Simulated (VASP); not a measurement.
# Ge (Fd-3m) in VASP: single point with PBE

Aim: the single point of Ge with PBE.

All numbers are computed with VASP 6.6.1; they aren't measurements. Logs are shortened: lines on timing, memory, paths and dates and some standing lists are left out, and cuts for length are marked.

## Step 1: The cell of the first run

Symmetry: Fd-3m, No. 227, cubic system. The conventional cell has a = 5.763 Å, b = 5.763 Å, c = 5.763 Å, α = 90.00°, β = 90.00°, γ = 90.00°. Ge (site symmetry -43m) has 4 Ge at 2.50 Å within 3.3 Å.

## Step 2: Single point, PBE

Contents of INCAR:

```
PREC = Accurate
ENCUT = 500
EDIFF = 1E-6
ISMEAR = -1
SIGMA = 0.1
LREAL = False
LASPH = True
NELM = 120
ALGO = Normal
ISIF = 2
LWAVE = False
LCHARG = False
GGA = PE
NBANDS = 66
GGA_COMPAT = False
```

Contents of KPOINTS:

```
Automatic mesh
0
Gamma
  2 2 2
```

Contents of POSCAR:

```
Ge
1.0
    5.7627716400      0.0000000000      0.0000000000
    0.0000000000      5.7627716400      0.0000000000
    0.0000000000      0.0000000000      5.7627716400
Ge
8
Direct
    0.5000000000      0.5000000000      0.0000000000
    0.0000000000      0.0000000000      0.0000000000
    0.5000000000      0.0000000000      0.5000000000
    0.0000000000      0.5000000000      0.5000000000
    0.7500000000      0.2500000000      0.2500000000
    0.2500000000      0.7500000000      0.2500000000
    0.7500000000      0.7500000000      0.7500000000
    0.2500000000      0.2500000000      0.7500000000
```

Potentials or basis: VASP PAW PBE potentials, release 64 (Ge_d).

Started as:

```bash
$ cat potpaw_PBE.64/Ge_d/POTCAR > POTCAR
$ mpirun -np 1 vasp_std > vasp.out
```

OUTCAR:

```text
PREC = Accurate
   ENCUT = 500
   EDIFF = 1E-6
   ISMEAR = -1
   LREAL = False
   LASPH = True
   NELM = 120
   ISIF = 2
   GGA = PE

 ion  position               nearest neighbor table
   1  0.500  0.500  0.000-   5 2.50   6 2.50   7 2.50   8 2.50
   2  0.000  0.000  0.000-   5 2.50   6 2.50   7 2.50   8 2.50
   3  0.500  0.000  0.500-   5 2.50   6 2.50   7 2.50   8 2.50
   4  0.000  0.500  0.500-   5 2.50   6 2.50   7 2.50   8 2.50
   5  0.750  0.250  0.250-   1 2.50   2 2.50   3 2.50   4 2.50
   6  0.250  0.750  0.250-   1 2.50   2 2.50   3 2.50   4 2.50
   7  0.750  0.750  0.750-   1 2.50   2 2.50   3 2.50   4 2.50
   8  0.250  0.250  0.750-   1 2.50   2 2.50   3 2.50   4 2.50

  LATTYP: Found a simple cubic cell.
 ALAT       =     5.7627716400

  Lattice vectors:

 A1 = (   5.7627716400,   0.0000000000,   0.0000000000)
 A2 = (   0.0000000000,   5.7627716400,   0.0000000000)
 A3 = (   0.0000000000,   0.0000000000,   5.7627716400)

Analysis of symmetry for initial positions (statically):
=====================================================================
 Subroutine PRICEL returns following result:

  LATTYP: Found a face centered cubic cell.
 ALAT       =     5.7627716400

  Lattice vectors:

 A1 = (   2.8813858200,  -2.8813858200,   0.0000000000)
 A2 = (   2.8813858200,   0.0000000000,   2.8813858200)
 A3 = (   0.0000000000,  -2.8813858200,   2.8813858200)

   4 primitive cells build up your supercell.

 Routine SETGRP: Setting up the symmetry group for a
 simple cubic supercell.

 Subroutine GETGRP returns: Found 48 space group operations
 (whereof 24 operations were pure point group operations)
 out of a pool of 48 trial point group operations.

The static configuration has the point symmetry T_d .
 The point group associated with its full space group is O_h .

Analysis of symmetry for dynamics (positions and initial velocities):
=====================================================================
 Subroutine PRICEL returns following result:

  LATTYP: Found a face centered cubic cell.
 ALAT       =     5.7627716400

  Lattice vectors:

 A1 = (   2.8813858200,  -2.8813858200,   0.0000000000)
 A2 = (   2.8813858200,   0.0000000000,   2.8813858200)
 A3 = (   0.0000000000,  -2.8813858200,   2.8813858200)

   4 primitive cells build up your supercell.

 Routine SETGRP: Setting up the symmetry group for a
 simple cubic supercell.
[... 86 lines left out ...]
   LREAL  =      F    real-space projection
   EDIFFG = 0.1E-04   stopping-criterion for IOM
   NSW    =      0    number of steps for IOM
   IBRION =     -1    ionic relax: 0-MD 1-quasi-New 2-CG
   NFREE  =      0    steps in history (QN), initial steepest desc. (CG)
   ISIF   =      2    stress and relaxation
   ISYM   =      2    0-nonsym 1-usesym 2-fastsym
   POTIM  = 0.5000    time-step for ionic-motion
   TEBEG  =    0.0;   TEEND  =   0.0 temperature during run
   PSTRESS=    0.0 pullay stress
   NELECT =     112.0000    total number of electrons
   NUPDOWN=      -1.0000    fix difference up-down
   EMIN   =  10.00;   EMAX   =-10.00  energy-range for DOS
   EFERMI =   0.00;   METHOD = LEGACY
   ISMEAR =    -1;   SIGMA  =   0.10  broadening in eV -4-tet -1-fermi 0-gaus
   EFERMI_NEDOS =   21; number of points for ismear=-14 and -15
   IALGO  =     38    algorithm
   IMIX   =      4    mixing-type and parameters
     AMIX     =   0.40;   BMIX     =  1.00
     AMIX_MAG =   1.60;   BMIX_MAG =  1.00
  volume/ion in A,a.u.               =      23.92       161.44
  Fermi-wavevector in a.u.,A,eV,Ry     =   1.369355  2.587706 25.512740  1.875133
  Thomas-Fermi vector in A             =   2.495238
   LORBIT       =      0    0 simple, 1 ext, 2 COOP (PROOUT), +10 PAW based schemes
   GGA     = PE    functional components
   LHFCALC =     F    Hartree Fock is set to
   AEXX    =    0.0000 exact exchange contribution
   IVDW    =     0    specifies the selected vdW correction
   LEPSILON=     F    determine dielectric tensor
   LRPA    =     F    only Hartree local field effects (RPA)
 non-spin polarized calculation
  energy-cutoff  :      500.00
  volume of cell :      191.38
 maximum number of plane-waves:      4945
   NGX = 21   NGY = 21   NGZ = 21

 number of electron     112.0000148 magnetization

 Free energy of the ion-electron system (eV)
  ---------------------------------------------------
  ext. energy  EPLUGINS =         0.00000000
  ---------------------------------------------------
  free energy    TOTEN  =       -35.18376914 eV

  energy without entropy =      -35.07570663  energy(sigma->0) =      -35.12973788

 E-fermi :   4.4268     XC(G=0):  -9.6393

 val. band max:        4.0540567069   @ k =   0.0000   0.0000   0.0000
 cond. band min:       4.5057241892   @ k =   0.0000   0.0000   0.0000
 fundamental gap:      0.4516674823
 Fermi energy:         4.4268286187

 k-point     1 :       0.0000    0.0000    0.0000
  band No.  band energies     occupation
      1     -20.2297      2.00000
      2     -20.2297      2.00000
      3     -20.2297      2.00000
      4     -20.2297      2.00000
      5     -20.2297      2.00000
      6     -20.2297      2.00000
[... 265 lines left out ...]
     65       8.2082      0.00000
     66       8.2082      0.00000

------------------------ aborting loop because EDIFF is reached ----------------------------------------

  FORCE on cell =-STRESS in cart. coord.  units (eV):
  Direction    XX          YY          ZZ          XY          YZ          ZX
  --------------------------------------------------------------------------------------
  -------------------------------------------------------------------------------------
  Total        2.3837790      2.3837790      2.3837790     -0.0000000     -0.0000000      0.0000000
  in kB       19.9564067     19.9564067     19.9564067     -0.0000000     -0.0000000      0.0000000
  external PRESSURE =      19.9564067 kB  Pullay stress =       0.0000000 kB

 VOLUME and BASIS-vectors are now :
 -----------------------------------------------------------------------------
  energy-cutoff  :      500.00
  volume of cell :      191.38
      direct lattice vectors                 reciprocal lattice vectors
     5.762771640  0.000000000  0.000000000     0.173527612  0.000000000  0.000000000
     0.000000000  5.762771640  0.000000000     0.000000000  0.173527612  0.000000000
     0.000000000  0.000000000  5.762771640     0.000000000  0.000000000  0.173527612

 POSITION                                       TOTAL-FORCE (eV/Angst)
 -----------------------------------------------------------------------------------
      2.88139      2.88139      0.00000         0.000000      0.000000      0.000000
      0.00000      0.00000      0.00000         0.000000     -0.000000      0.000000
      2.88139      0.00000      2.88139         0.000000     -0.000000      0.000000
      0.00000      2.88139      2.88139         0.000000     -0.000000      0.000000
      4.32208      1.44069      1.44069        -0.000000     -0.000000     -0.000000
      1.44069      4.32208      1.44069        -0.000000      0.000000     -0.000000
      4.32208      4.32208      4.32208        -0.000000      0.000000     -0.000000
      1.44069      1.44069      4.32208        -0.000000      0.000000     -0.000000
 -----------------------------------------------------------------------------------
    total drift:                                0.000000      0.000000      0.000000

  FREE ENERGIE OF THE ION-ELECTRON SYSTEM (eV)
  ---------------------------------------------------
  free  energy   TOTEN  =       -35.1837691356 eV

  energy  without entropy=      -35.0757066321  energy(sigma->0) =      -35.12973788
```

OSZICAR:

```text
N       E                     dE             d eps       ncg     rms          rms(c)
DAV:   1     0.138362776390E+04    0.13836E+04   -0.50324E+04   616   0.451E+03
DAV:   2     0.238956597889E+03   -0.11447E+04   -0.11134E+04   528   0.110E+03
DAV:   3    -0.949225582397E+01   -0.24845E+03   -0.23909E+03   554   0.264E+02
DAV:   4    -0.344582609426E+02   -0.24966E+02   -0.24131E+02   604   0.886E+01
DAV:   5    -0.354666600559E+02   -0.10084E+01   -0.99219E+00   564   0.189E+01    0.612E+00
DAV:   6    -0.352810430298E+02    0.18562E+00   -0.41405E-01   644   0.323E+00    0.355E+00
DAV:   7    -0.351734233319E+02    0.10762E+00   -0.20898E-01   586   0.215E+00    0.262E-01
DAV:   8    -0.351809536209E+02   -0.75303E-02   -0.19777E-02   586   0.795E-01    0.159E-01
DAV:   9    -0.351837084616E+02   -0.27548E-02   -0.33007E-03   668   0.160E-01    0.196E-02
DAV:  10    -0.351837527214E+02   -0.44260E-04   -0.83967E-05   604   0.590E-02    0.948E-03
DAV:  11    -0.351837681566E+02   -0.15435E-04   -0.24711E-05   430   0.251E-02    0.274E-03
DAV:  12    -0.351837692212E+02   -0.10647E-05   -0.16501E-06   348   0.120E-02    0.455E-04
DAV:  13    -0.351837691356E+02    0.85663E-07   -0.20293E-07   322   0.273E-03
   1 F= -.35183769E+02 E0= -.35129738E+02  d E =-.108063E+00
```

It took 70 s on 1 thread of Intel Xeon 8481C, shared host; peak memory 0.25 GiB.

What came out:

- Free energy: -35.1838 eV
- Pressure: 2.0 GPa
- Band gap on the k mesh: zero (filled and empty bands touch)

Levels at points of the mesh, in eV from the Fermi level:
```tsv
k point	band 53	band 54	band 55	band 56	band 57	band 58	band 59	band 60
(0.00, 0.00, 0.00)	-2.81	-0.37	0.08	0.08	0.08	0.89	0.89	0.89
(0.50, 0.00, 0.00)	-1.83	-1.83	-1.83	-1.83	1.13	1.13	2.67	2.67
(0.50, 0.50, 0.00)	-1.34	-1.34	-1.34	-1.34	1.92	1.92	1.92	1.92
(0.50, 0.50, 0.50)	-1.25	-1.25	-1.25	-1.25	0.10	0.10	0.10	0.10
```

Caveat: the k points lie up to 0.55 Å⁻¹ apart; semilocal functionals underestimate gaps, and a narrow one can read as zero.

The gap in the log of VASP goes by the Fermi energy; the results here count the filled bands.